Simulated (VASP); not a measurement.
A run of VASP 6.6.1 is set up as follows.

File INCAR:

```
ALGO = Normal
EDIFF = 1E-6
ENCUT = 520
GGA = PS
ISIF = 2
ISMEAR = 0
LASPH = T
LCHARG = F
LREAL = F
LWAVE = F
NBANDS = 25
NELM = 100
PREC = Accurate
SIGMA = 0.1
```

Contents of KPOINTS:

```
k-points
0
Gamma
  14 14 8
```

Contents of POSCAR:

```
CuO
1.0
    2.0829974120     -2.0804492413      0.1663275062
    2.0829974120      2.0804492413      0.1663275062
   -0.4102283108      0.0000000000      5.1349717248
Cu O
2 2
Direct
   -0.0057500000      0.4942500000      0.0018500000
    0.4942500000     -0.0057500000      0.5018500000
    0.4942615505      0.4942384495      0.2518500000
    0.4942384495      0.4942615505      0.7518500000
```

Potentials or basis: VASP PAW PBE potentials, release 64 (Cu, O).

Launch:

```bash
$ cat potpaw_PBE.64/Cu/POTCAR potpaw_PBE.64/O/POTCAR > POTCAR
$ mpirun -np 1 vasp_std > vasp.out
```

Problem. What does it give for the pressure?

Solution. -6.7 GPa.

Problem. Estimate the band gap on the k mesh.

Solution. Zero (bands 17 and 18 overlap by 1.20 eV).

Stress tensor (GPa, compression positive):
```
-6.22  0.00  0.12
 0.00 -6.12  0.00
 0.12  0.00 -7.71
```

Caveat: the cell stands under tension; the PAW data sets were made with another functional, which shifts forces and pressure a little; semilocal functionals often make such compounds metallic where correlation or magnetic order opens a gap, which also shifts bond lengths. With open d or f shells a metallic result of PBEsol can be an artefact of self-interaction; +U or a hybrid may open a gap.

Cost: the PBEsol single point behind this (4 atoms in its input) needed 4.1 min on one MPI rank of AMD EPYC 9R45 (Zen 5). The host was shared, so the time is rough.
